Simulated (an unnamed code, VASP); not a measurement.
## Ti2Co in VASP and in the unnamed code

```xyz
6
Lattice="0.0000 3.4330 3.4330 3.4330 0.0000 3.4330 3.4330 3.4330 0.0000" Properties=species:S:1:pos:R:3 pbc="T T T"
Ti    0.8582    0.8582    0.8582
Ti    0.8582    2.5747    2.5747
Ti    2.5747    2.5747    0.8582
Ti    2.5747    0.8582    2.5747
Co    3.4330    3.4330    3.4330
Co    5.1495    5.1495    5.1495
```

Alike in both runs: functional LDA; k mesh 10 × 10 × 10; occupations gaussian, width 0.1 eV; collinear spin.

The unnamed code relaxed the structure, and its values are those at the end. VASP's run is a single point on that final structure, the one shown.

|  | VASP | unnamed code |
| --- | --- | --- |
| version | VASP 6.6.1 | unnamed code |
| potentials or method | VASP PAW LDA potentials, release 64 (Ti_sv, Co) | scalar-relativistic, plane waves, PAW |
| plane-wave cutoff (eV) | 520 | 420 |
| valence electrons in the cell | 66 | 82 |

```csv
,VASP,unnamed code,unnamed code less VASP
gap on the k mesh at the Fermi level (eV),none,none,-
pressure (GPa),0.1,0.0,-0.06
net moment per atom (μB),0.17,0.21,+0.032
size of the moment on the site where the two differ most (μB),0.47,0.60,+0.129
```

LDA's correlation is that of Perdew and Zunger in VASP and of Perdew and Wang (1992) in the unnamed code. Site moments also hang on the region over which each program counts them. A gap of «none» marks a metal or a gap that the smearing closes. VASP's potentials hold 66 valence electrons a cell and the unnamed code's 82, so a difference there can come from the potentials and not from the codes.

How long it took:

- unnamed code: 58 s of wall time on 2 threads of an Arm Neoverse V2, started by `dft run input.yaml --threads 2 --pin off --max-ram 6144MiB --backend cpu --events-out ev --progress --plain --runs-dir out`.

Each time is that of a single run on a shared host, so it is rough. The unnamed code's time covers its whole relaxation, of 3 steps. The unnamed code was a development build.
